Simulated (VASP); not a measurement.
CaF2, 3 atoms in the cell. Symmetry: Fm-3m, No. 225, cubic system. The conventional cell has a = 5.511 Å, b = 5.511 Å, c = 5.511 Å, α = 90.00°, β = 90.00°, γ = 90.00°. Ca (site symmetry m-3m) has 8 F at 2.39 Å within 3.2 Å. F (site symmetry -43m) has 4 Ca at 2.39 Å and 6 F at 2.76 Å within 3.2 Å. 

```yaml
Program: VASP 6.6.1
Task: single point
Functional: PBE
Potentials_or_basis: VASP PAW PBE potentials, release 64 (Ca_sv, F)
Cutoff: 600 eV
k_mesh: 6 × 6 × 6
Occupations: gaussian, width 0.02 eV
Spin: no spin polarisation
Dipole_correction: no
Further_INCAR_settings: ALGO = Normal; EDIFF = 1e-06; NBANDS = 19
```

Potentials or basis: VASP PAW PBE potentials, release 64 (Ca_sv, F).

Launch:

```bash
$ cat potpaw_PBE.64/Ca_sv/POTCAR potpaw_PBE.64/F/POTCAR > POTCAR
$ mpirun -np 1 vasp_std > vasp.out
```

Hardware: 1 thread of Intel Xeon 8259CL (shared host).

Q: Estimate the wall time of this run.

A: Run time: 27 s on 1 thread of Intel Xeon 8259CL (shared host), peak memory 0.18 GiB. Counts: scf iterations 13, k points 16.
